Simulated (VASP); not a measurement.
Set up this calculation in VASP 6.6.1, as the native input.

| Quantity | Value |
| --- | --- |
| Task | single point |
| Functional | PBE |
| Dispersion | D3(BJ) |
| Potentials or basis | VASP PAW PBE potentials, release 64 (Cr_pv, O) |
| Cutoff | 520 eV |
| k mesh | 6 × 6 × 6 |
| Occupations | gaussian, width 0.1 eV |
| Spin | collinear spin, ferrimagnetic start |
| Starting moments | [2.56, -0.4, -0.4] μB |
| Hubbard terms | Cr d U = 3.7 eV |
| Dipole correction | no |
| Further INCAR settings | ALGO = Normal; EDIFF = 1e-07; NBANDS = 23 |

The structure of CrO2 lies in POSCAR:

```
CrO2
1.0
    1.4736985039      0.8508402279      4.3806170520
   -1.4736985039      0.8508402279      4.3806170520
    0.0000000000     -1.7016804559      4.3806170520
Cr O
1 2
Direct
    0.0000000000      0.0000000000      0.0000000000
    0.2625695037      0.2625695037      0.2625695037
    0.7374304963      0.7374304963      0.7374304963
```

This cell differs from its parent crystal: atoms taken out, then relaxed in part.

One way to write it, as run:

INCAR

```
SYSTEM = CrO2
  ALGO = Normal
  EDIFF = 1E-7
  ENCUT = 520
  GGA = PE
  ISIF = 2
  ISMEAR = 0
  ISPIN = 2
  IVDW = 12
  LASPH = .TRUE.
  LCHARG = .TRUE.
  LDAU = .TRUE.
  LDAUJ = 0 0
  LDAUL = 2 -1
  LDAUPRINT = 1
  LDAUTYPE = 2
  LDAUU = 3.7 0
  LELF = .TRUE.
  LMAXMIX = 4
  LORBIT = 11
  LREAL = .FALSE.
  LVHAR = .TRUE.
  LWAVE = .FALSE.
  MAGMOM = 2.56 -0.4 -0.4
  NBANDS = 23
  NELM = 150
  PREC = Accurate
  SIGMA = 0.1
```

KPOINTS

```
k-points
0
G
  6 6 6
  0 0 0
```

Potentials or basis: VASP PAW PBE potentials, release 64 (Cr_pv, O).

Run with:

```console
$ cat potpaw_PBE.64/Cr_pv/POTCAR potpaw_PBE.64/O/POTCAR > POTCAR
$ mpirun -np 1 vasp_std > vasp.out
```

Results of the run:

The pressure is 1.7 GPa. The largest force is 0.161 eV/Å. The band gap on the k mesh is zero (filled and empty bands overlap) and the net moment is 2.00 μB per cell. The site moments are Cr +2.49; O -0.24 μB, the valence electrons inside the program's atomic spheres are Cr 10.77; O 5.00 and the dispersion energy per atom is -0.158 eV.

Caveat: the k points lie up to 0.42 Å⁻¹ apart, too coarse for converged energies and pressures of a metal; the cell differs from its parent crystal (atoms taken out, then relaxed in part); an empty level that is flat over the whole mesh marks a ghost state of the potentials, not a band; a cell with one magnetic atom can't hold antiferromagnetic order, which such compounds often take.

It took 75 s on 1 thread of Oxide Virtual Turin-like Processor, with other jobs on the host, peak memory 0.22 GiB.
